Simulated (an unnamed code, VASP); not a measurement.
# BeTe: VASP beside the unnamed code

The input INCAR:

```
PREC = Accurate
ENCUT = 600
EDIFF = 1E-7
ISMEAR = 0
SIGMA = 0.1
LREAL = False
LASPH = True
NELM = 80
ALGO = Normal
ISIF = 3
LWAVE = False
LCHARG = False
GGA = PE
IBRION = 2
NSW = 90
EDIFFG = -0.04
```

File KPOINTS:

```
Automatic mesh
0
Gamma
  4 4 4
```

POSCAR

```
BeTe
1.0
    6.4417007000      0.0000000000      0.0000000000
    0.0000000000      3.9350711100      0.0000000000
    0.0000000000      0.0000000000      6.6144430500
Be Te
4 4
Direct
    0.8210678200      0.7500000000      0.4095370000
    0.6789321800      0.2500000000      0.9095370000
    0.3210678200      0.7500000000      0.0904630000
    0.1789321800      0.2500000000      0.5904630000
    0.8210678200      0.2500000000      0.5904630000
    0.6789321800      0.7500000000      0.0904630000
    0.3210678200      0.2500000000      0.9095370000
    0.1789321800      0.7500000000      0.4095370000
```

Input for the unnamed code:

```yaml
crystal:
  lattice:
    - [6.4417007, 0.0, 0.0]
    - [0.0, 3.93507111, 0.0]
    - [0.0, 0.0, 6.61444305]
  atoms:
    - { symbol: Be, position: [0.82106782, 0.75, 0.409537] }
    - { symbol: Be, position: [0.67893218, 0.25, 0.909537] }
    - { symbol: Be, position: [0.32106782, 0.75, 0.090463] }
    - { symbol: Be, position: [0.17893218, 0.25, 0.590463] }
    - { symbol: Te, position: [0.82106782, 0.25, 0.590463] }
    - { symbol: Te, position: [0.67893218, 0.75, 0.090463] }
    - { symbol: Te, position: [0.32106782, 0.25, 0.909537] }
    - { symbol: Te, position: [0.17893218, 0.75, 0.409537] }
basis:
  ecutwfc: 420
kpoints:
  mp_grid: { grid: [4, 4, 4] }
hamiltonian:
  xc: pbe
scf:
  occupations: { method: gaussian, width: 0.1 }
  lower_state_search: "off"
output:
  forces: true
  stress: true
  eigenvalues: true
relax:
  adjacent_minimum: "off"
  f_tol: 0.04
  max_steps: 70
  cell: { stress_tol: 0.4 }
```

Alike in both runs: task relaxation of cell and atoms; functional PBE; k mesh 4 × 4 × 4; occupations gaussian, width 0.1 eV; no spin polarisation.

|  | VASP | unnamed code |
| --- | --- | --- |
| version | VASP 6.6.1 | unnamed code |
| potentials or method | VASP PAW PBE potentials, release 64 (Be, Te) | scalar-relativistic, plane waves, PAW |
| plane-wave cutoff (eV) | 600 | 420 |
| valence electrons in the cell | 32 | 72 |

VASP gave:

```
gap on the k mesh at the Fermi level, each at its own relaxed structure (eV)  : 2.26
relaxed volume (Å³/atom)                                                      : 25.66
relaxed length of the cell vector where the two differ most in proportion (Å) : 7.260
```

Task: What did the unnamed code give for the same quantities?

Result: gap on the k mesh at the Fermi level, each at its own relaxed structure (eV): 2.22; relaxed volume (Å³/atom): 25.36; relaxed length of the cell vector where the two differ most in proportion (Å): 7.176.

VASP's potentials hold 32 valence electrons a cell and the unnamed code's 72, so a difference there can come from the potentials and not from the codes.

Neither program's run includes spin-orbit coupling. Noted on VASP's run: the volume moved by over 15 %.

Cost of the runs:

|  | VASP | unnamed code |
| --- | --- | --- |
| wall time | not given | 73 s |
| run on | 1 core | 1 thread |
| processor | AMD EPYC 9R45 (Zen 5) | Arm Neoverse V2 |
| launch command | `mpirun -np 1 vasp_std > vasp.out` | `dft run input.yaml --threads 1 --pin off --max-ram 2560MiB --backend cpu --events-out ev --progress --plain --runs-dir out` |

Each run was timed once on a host shared with other jobs, which can slow it. The unnamed code's time covers its whole relaxation, of 6 steps. The unnamed code was a development build.
